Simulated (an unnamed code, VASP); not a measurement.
Given: the input of a run of the unnamed code on TiO2.

input.yaml

```yaml
crystal:
  lattice:
    - [1.4770945154, 0.852800916, 6.8871876337]
    - [-1.4770945154, 0.852800916, 6.8871876337]
    - [0.0, -1.7056018321, 6.8871876337]
  atoms:
    - { symbol: Ti, position: [0.0, 0.0, 0.0] }
    - { symbol: O, position: [0.379533, 0.379533, 0.379533] }
    - { symbol: O, position: [0.620467, 0.620467, 0.620467] }
hamiltonian:
  xc: r2scan
  pseudopotentials: { kind: paw }
kpoints:
  mp_grid: { grid: [10, 10, 10] }
scf:
  occupations: { method: fermi_dirac, width: 0.05 }
output:
  forces: true
  stress: true
  eigenvalues: true
```

Potentials or basis: unnamed-code PAW.

The run is started by

```console
$ dft run input.yaml --threads 1 --pin off --max-ram 3584MiB --backend cpu --events-out ev --progress --plain --runs-dir out
```

**Question.** Set up the same calculation for VASP 6.6.1. Potentials there: VASP PAW PBE potentials, release 64 (Ti_sv, O).

**Answer.** As run (the cutoff follows the program's own potentials):

The input POSCAR:

```
TiO2
1.0
    1.4770945154      0.8528009160      6.8871876337
   -1.4770945154      0.8528009160      6.8871876337
    0.0000000000     -1.7056018321      6.8871876337
Ti O
1 2
Direct
    0.0000000000      0.0000000000      0.0000000000
    0.3795330000      0.3795330000      0.3795330000
    0.6204670000      0.6204670000      0.6204670000
```

The input INCAR.step1:

```
SYSTEM = TiO2
ALGO = Normal
EDIFF = 1E-4
ENCUT = 520
GGA = PE
ISMEAR = -1
LASPH = .True.
LCHARG = .False.
LREAL = .False.
LWAVE = .True.
NBANDS = 19
NELM = 100
PREC = Accurate
SIGMA = 0.05
```

INCAR.step2

```
SYSTEM = TiO2
ALGO = Normal
EDIFF = 1E-6
ENCUT = 520
ISIF = 2
ISMEAR = -1
ISTART = 1
LASPH = .True.
LCHARG = .True.
LELF = .True.
LMIXTAU = .True.
LREAL = .False.
LVHAR = .True.
LWAVE = .False.
METAGGA = R2SCAN
NBANDS = 19
NELM = 100
PREC = Accurate
SIGMA = 0.05
```

KPOINTS

```
k-points
0
Gamma
  10 10 10
  0 0 0
```

Potentials or basis: VASP PAW PBE potentials, release 64 (Ti_sv, O).

The run is started by

```bash
$ cat potpaw_PBE.64/Ti_sv/POTCAR potpaw_PBE.64/O/POTCAR > POTCAR
$ cp INCAR.step1 INCAR
$ mpirun -np 1 vasp_std > vasp.out
$ cp INCAR.step2 INCAR
$ mpirun -np 1 vasp_std > vasp.out
```

Both were run:

|  | VASP | unnamed code | unnamed code less VASP |
| --- | --- | --- | --- |
| gap on the k mesh at the Fermi level (eV) | 3.23 | 3.20 | -0.025 |
| least direct gap on the mesh (eV) | 3.42 | 3.39 | -0.033 |
| pressure (GPa) | 3.1 | 2.2 | -0.88 |
| traceless stress, the component that is largest in VASP (GPa) | -1.66 | -1.16 | +0.495 |
| rms of the force components (eV/Å) | 0.131 | 0.086 | -0.0454 |

VASP's potentials were made for PBE, not for r2SCAN. Atom by atom the forces differ by 0.045 eV/Å (rms over components).

Time and hardware:

|  | unnamed code | VASP |
| --- | --- | --- |
| wall time | 9.7 s | not given |
| run on | 1 thread | 1 core |
| processor | Intel Xeon at 2.3 GHz | Intel Xeon 6975P-C (Granite Rapids) |
| launch command | `dft run input.yaml --threads 1 --pin off --max-ram 3584MiB --backend cpu --events-out ev --progress --plain --runs-dir out` | `mpirun -np 1 vasp_std > vasp.out` |

Each time is that of a single run on a shared host, so it is rough. A run may also have computed things that aren't shown. The unnamed code was a development build. These times show the scale of the cost.
